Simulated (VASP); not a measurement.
# Cl (Cmce) in VASP: relaxation of shape and atoms at fixed volume with PBE

Aim: the relaxation of shape and atoms at fixed volume of Cl with PBE.

All numbers are computed with VASP 6.6.1; they aren't measurements. Logs are shortened: lines on timing, memory, paths and dates and some standing lists are left out, and cuts for length are marked.

**1. The cell of the first run**

The structure is orthorhombic, space group Cmce (No. 64). The conventional cell has a = 6.290 Å, b = 4.500 Å, c = 8.210 Å, α = 90.00°, β = 90.00°, γ = 90.00°. Cl (site symmetry m) has 1 Cl at 2.02 Å within 2.7 Å.

**2. Relaxation of shape and atoms at fixed volume, PBE**

INCAR

```
PREC = Accurate
ENCUT = 500
EDIFF = 1E-7
ISMEAR = 0
SIGMA = 0.01
LREAL = False
LASPH = True
NELM = 120
ALGO = Normal
ISIF = 4
LWAVE = False
LCHARG = False
GGA = PE
IBRION = 2
NSW = 80
EDIFFG = -0.01
GGA_COMPAT = False
NELMIN = 4
```

KPOINTS

```
regular mesh
0
Gamma
  5 5 3
```

POSCAR

```
Cl
1.0
    3.1450000000     -2.2500000000      0.0000000000
    3.1450000000      2.2500000000      0.0000000000
    0.0000000000      0.0000000000      8.2100000000
Cl
4
Direct
    0.8700000000      0.1300000000      0.1000000000
    0.6300000000      0.3700000000      0.6000000000
    0.1300000000      0.8700000000      0.9000000000
    0.3700000000      0.6300000000      0.4000000000
```

Potentials or basis: VASP PAW PBE potentials, release 64 (Cl).

Command:

```sh
cat potpaw_PBE.64/Cl/POTCAR > POTCAR
mpirun -np 1 vasp_std > vasp.out
```

OUTCAR:

```text
PREC = Accurate
   ENCUT = 500
   EDIFF = 1E-7
   ISMEAR = 0
   LREAL = False
   LASPH = True
   NELM = 120
   ISIF = 4
   GGA = PE
   IBRION = 2
   NSW = 80
   EDIFFG = -0.01
   NELMIN = 4

 ion  position               nearest neighbor table
   1  0.870  0.130  0.100-   3 2.02
   2  0.630  0.370  0.600-   4 2.02
   3  0.130  0.870  0.900-   1 2.02
   4  0.370  0.630  0.400-   2 2.02

  LATTYP: Found a base centered orthorhombic cell.
 ALAT       =     4.5000000000
 B/A-ratio  =     1.3977777778
 C/A-ratio  =     1.8244444444

  Lattice vectors:

 A1 = (  -3.1450000000,  -2.2500000000,   0.0000000000)
 A2 = (   3.1450000000,  -2.2500000000,   0.0000000000)
 A3 = (   0.0000000000,   0.0000000000,   8.2100000000)

Analysis of symmetry for initial positions (statically):
=====================================================================
 Subroutine PRICEL returns:
 Original cell was already a primitive cell.

 Routine SETGRP: Setting up the symmetry group for a
 base centered orthorhombic supercell.

 Subroutine GETGRP returns: Found  8 space group operations
 (whereof  4 operations were pure point group operations)
 out of a pool of  8 trial point group operations.

The static configuration has the point symmetry C_2h.
 The point group associated with its full space group is D_2h.

Analysis of symmetry for dynamics (positions and initial velocities):
=====================================================================
 Subroutine PRICEL returns:
 Original cell was already a primitive cell.

 Routine SETGRP: Setting up the symmetry group for a
 base centered orthorhombic supercell.

 Subroutine GETGRP returns: Found  8 space group operations
 (whereof  4 operations were pure point group operations)
 out of a pool of  8 trial point group operations.

The dynamic configuration has the point symmetry C_2h.
 The point group associated with its full space group is D_2h.

 Subroutine INISYM returns: Found  8 space group operations
 (whereof  4 operations are pure point group operations),
 and found     1 'primitive' translations

----------------------------------------------------------------------------------------

                                     Primitive cell

  volume of cell :     116.1920

  direct lattice vectors                    reciprocal lattice vectors
     3.145000000 -2.250000000  0.000000000     0.158982512 -0.222222222  0.000000000
     3.145000000  2.250000000  0.000000000     0.158982512  0.222222222  0.000000000
     0.000000000  0.000000000  8.210000000     0.000000000  0.000000000  0.121802680

  length of vectors
     3.866978795  3.866978795  8.210000000     0.273236445  0.273236445  0.121802680

  position of ions in fractional coordinates (direct lattice)
     0.870000000  0.130000000  0.100000000
     0.630000000  0.370000000  0.600000000
     0.130000000  0.870000000  0.900000000
     0.370000000  0.630000000  0.400000000

  ion indices of the primitive-cell ions
   primitive index   ion index
                 1           1
                 2           2
                 3           3
                 4           4

----------------------------------------------------------------------------------------

 KPOINTS: regular mesh

Automatic generation of k-mesh.
 Grid dimensions read from file:
 generate k-points for:    5    5    3

 Generating k-lattice:

  Cartesian coordinates                     Fractional coordinates (reciprocal lattice)
     0.031796502 -0.044444444  0.000000000     0.200000000  0.000000000  0.000000000
     0.031796502  0.044444444  0.000000000     0.000000000  0.200000000  0.000000000
     0.000000000  0.000000000  0.040600893     0.000000000  0.000000000  0.333333333

  Length of vectors
     0.054647289  0.054647289  0.040600893

  Shift w.r.t. Gamma in fractional coordinates (k-lattice)
     0.000000000  0.000000000  0.000000000

 Subroutine IBZKPT returns following result:
 ===========================================

 Found     18 irreducible k-points:

 Following reciprocal coordinates:
            Coordinates               Weight
  0.000000  0.000000  0.000000      1.000000
  0.200000  0.000000  0.000000      4.000000
  0.400000 -0.000000  0.000000      4.000000
  0.200000  0.200000  0.000000      2.000000
  0.400000  0.200000  0.000000      4.000000
 -0.400000  0.200000  0.000000      4.000000
[... 10 lines left out ...]
  0.400000  0.400000  0.333333      4.000000
 -0.400000  0.400000  0.333333      4.000000
   k-points           NKPTS =     18   k-points in BZ     NKDIM =     18   number of bands    NBANDS=     18
   number of dos      NEDOS =    301   number of ions     NIONS =      4
   total plane-waves  NPLWV =  47040
   dimension x,y,z NGX =    28 NGY =   28 NGZ =   60
   dimension x,y,z NGXF=    56 NGYF=   56 NGZF=  120
   ions per type =               4
   NGX,Y,Z   is equivalent  to a cutoff of  12.04, 12.04, 12.15 a.u.
   NGXF,Y,Z  is equivalent  to a cutoff of  24.08, 24.08, 24.30 a.u.
 SYSTEM =  unknown system
   PREC   = accura    normal or accurate (medium, high low for compatibility)
   ISTART =      0    job   : 0-new  1-cont  2-samecut
   ICHARG =      2    charge: 1-file 2-atom 10-const
   ISPIN  =      1    spin polarized calculation?
   LNONCOLLINEAR =      F non collinear calculations
   LSORBIT =      F    spin-orbit coupling
   LASPH  =      T    aspherical Exc in radial PAW
   ENCUT  =  500.0 eV  36.75 Ry    6.06 a.u.   7.05  7.05 14.97*2*pi/ulx,y,z
   NELM   =    120;   NELMIN=  4; NELMDL= -5     # of ELM steps
   EDIFF  = 0.1E-06   stopping-criterion for ELM
   LREAL  =      F    real-space projection
   EDIFFG = -.1E-01   stopping-criterion for IOM
   NSW    =     80    number of steps for IOM
   IBRION =      2    ionic relax: 0-MD 1-quasi-New 2-CG
   NFREE  =      1    steps in history (QN), initial steepest desc. (CG)
   ISIF   =      4    stress and relaxation
   ISYM   =      2    0-nonsym 1-usesym 2-fastsym
   POTIM  = 0.5000    time-step for ionic-motion
   TEBEG  =    0.0;   TEEND  =   0.0 temperature during run
   PSTRESS=    0.0 pullay stress
   NELECT =      28.0000    total number of electrons
   NUPDOWN=      -1.0000    fix difference up-down
   EMIN   =  10.00;   EMAX   =-10.00  energy-range for DOS
   EFERMI =   0.00;   METHOD = LEGACY
   ISMEAR =     0;   SIGMA  =   0.01  broadening in eV -4-tet -1-fermi 0-gaus
   EFERMI_NEDOS =   21; number of points for ismear=-14 and -15
   IALGO  =     38    algorithm
   IMIX   =      4    mixing-type and parameters
     AMIX     =   0.40;   BMIX     =  1.00
     AMIX_MAG =   1.60;   BMIX_MAG =  1.00
  volume/ion in A,a.u.               =      29.05       196.03
  Fermi-wavevector in a.u.,A,eV,Ry     =   1.018753  1.925163 14.120900  1.037857
  Thomas-Fermi vector in A             =   2.152228
   LORBIT       =      0    0 simple, 1 ext, 2 COOP (PROOUT), +10 PAW based schemes
   GGA     = PE    functional components
   LHFCALC =     F    Hartree Fock is set to
   AEXX    =    0.0000 exact exchange contribution
   IVDW    =     0    specifies the selected vdW correction
   LEPSILON=     F    determine dielectric tensor
   LRPA    =     F    only Hartree local field effects (RPA)
 conjugate gradient relaxation of ions
 non-spin polarized calculation
 Gauss-broadening in eV      SIGMA  =   0.01
  energy-cutoff  :      500.00
  volume of cell :      116.19
 maximum number of plane-waves:      2974
   NGX = 15   NGY = 15   NGZ = 29

--------------------------------------- Ionic step        1  -------------------------------------------

 number of electron      28.0000010 magnetization

 Free energy of the ion-electron system (eV)
  ---------------------------------------------------
  ext. energy  EPLUGINS =         0.00000000
  ---------------------------------------------------
  free energy    TOTEN  =        -7.31281471 eV

  energy without entropy =       -7.31281471  energy(sigma->0) =       -7.31281471

------------------------ aborting loop because EDIFF is reached ----------------------------------------

  FORCE on cell =-STRESS in cart. coord.  units (eV):
  Direction    XX          YY          ZZ          XY          YZ          ZX
  --------------------------------------------------------------------------------------
  -------------------------------------------------------------------------------------
  Total        0.8568235      0.0418151     -0.3229770      0.0000000      0.0000000      0.0000000
  in kB       11.8147791      0.5765905     -4.4535454      0.0000000      0.0000000      0.0000000
  external PRESSURE =       2.6459414 kB  Pullay stress =       0.0000000 kB
[... 95 lines left out ...]
  FREE ENERGIE OF THE ION-ELECTRON SYSTEM (eV)
  ---------------------------------------------------
  free  energy   TOTEN  =        -7.3180808521 eV

  energy  without entropy=       -7.3180808521  energy(sigma->0) =       -7.31808085

[... ionic steps 4 to 13 ...]

--------------------------------------- Ionic step       14  -------------------------------------------

 number of electron      28.0000005 magnetization

------------------------ aborting loop because EDIFF is reached ----------------------------------------

  FORCE on cell =-STRESS in cart. coord.  units (eV):
  Direction    XX          YY          ZZ          XY          YZ          ZX
  --------------------------------------------------------------------------------------
  -------------------------------------------------------------------------------------
  Total        0.4412407      0.4691545      0.4919301      0.0000000     -0.0000000      0.0000000
  in kB        6.0842895      6.4691936      6.7832479      0.0000000     -0.0000000      0.0000000
  external PRESSURE =       6.4455770 kB  Pullay stress =       0.0000000 kB
[... 61 lines left out ...]
  energy  without entropy=       -7.3518955164  energy(sigma->0) =       -7.35189552

--------------------------------------- Ionic step       16  -------------------------------------------

 number of electron      28.0000004 magnetization

 Free energy of the ion-electron system (eV)
  ---------------------------------------------------
  ext. energy  EPLUGINS =         0.00000000
  ---------------------------------------------------
  free energy    TOTEN  =        -7.35210575 eV

  energy without entropy =       -7.35210575  energy(sigma->0) =       -7.35210575

 E-fermi :  -0.4982     XC(G=0):  -7.7099

 val. band max:       -0.5535744284   @ k =   0.0000   0.0000   0.0000
 cond. band min:       1.8328630840   @ k =   0.0000   0.0000   0.0000
 fundamental gap:      2.3864375124
 Fermi energy:        -0.4981650996

 k-point     1 :       0.0000    0.0000    0.0000
  band No.  band energies     occupation
      1     -17.2401      2.00000
      2     -16.9447      2.00000
      3     -13.4061      2.00000
      4     -12.5970      2.00000
      5      -6.1200      2.00000
      6      -4.9320      2.00000
[... 10 lines left out ...]
     17       6.1094      0.00000
     18       6.6209      0.00000
[... 386 lines left out ...]
  FREE ENERGIE OF THE ION-ELECTRON SYSTEM (eV)
  ---------------------------------------------------
  free  energy   TOTEN  =        -7.3521057529 eV

  energy  without entropy=       -7.3521057529  energy(sigma->0) =       -7.35210575

 reached required accuracy - stopping structural energy minimisation
```

Run time: 3.2 min. Hardware: 1 thread of Intel Xeon (Emerald Rapids), shared host; peak memory 0.21 GiB.

What came out:

```
Free energy                  : -7.3521 eV
Energy gained by relaxing    : 9.8 meV/atom
Ionic steps                  : 16
Pressure after relaxing      : 0.6 GPa
Largest force after relaxing : 0.008 eV/Å
Band gap on the k mesh       : 2.39 eV
```

Forces in eV/Å, atoms in the order of the input:
```
Cl   0.000 -0.008  0.000
Cl   0.000  0.008  0.000
Cl   0.000  0.008  0.000
Cl   0.000 -0.008  0.000
```

The path:
```
step  energy change (eV)  largest force (eV/Å)  pressure (GPa)  volume (Å³)
   1              0.0000                0.1741            0.26       116.19
   2             -0.0044                0.2686            1.05       116.19
   3             -0.0053                0.1559            0.81       116.19
   4             -0.0103                0.1419            0.78       116.19
   5             -0.0226                0.0959            0.71       116.19
   6             -0.0335                0.0121            0.65       116.19
   7             -0.0346                0.0072            0.67       116.19
   8             -0.0371                0.0262            0.72       116.19
   9             -0.0384                0.0482            0.77       116.19
  10             -0.0386                0.0455            0.76       116.19
  11             -0.0382                0.1038            0.45       116.19
  12             -0.0388                0.0128            0.65       116.19
  13             -0.0388                0.0138            0.65       116.19
  14             -0.0389                0.0130            0.64       116.19
  15             -0.0391                0.0112            0.64       116.19
  16             -0.0393                0.0082            0.63       116.19
```

Final structure:
```
Cl
1.0
     3.41007   -2.09199    0.00000
     3.41007    2.09199    0.00000
     0.00000    0.00000    8.14371
Cl
4
Direct
  0.87853 0.12147 0.10698
  0.62147 0.37853 0.60698
  0.12147 0.87853 0.89302
  0.37853 0.62147 0.39302
```

Caveat: this functional lacks dispersion, which holds the molecules together, so the pressure and a relaxed volume are unreliable.
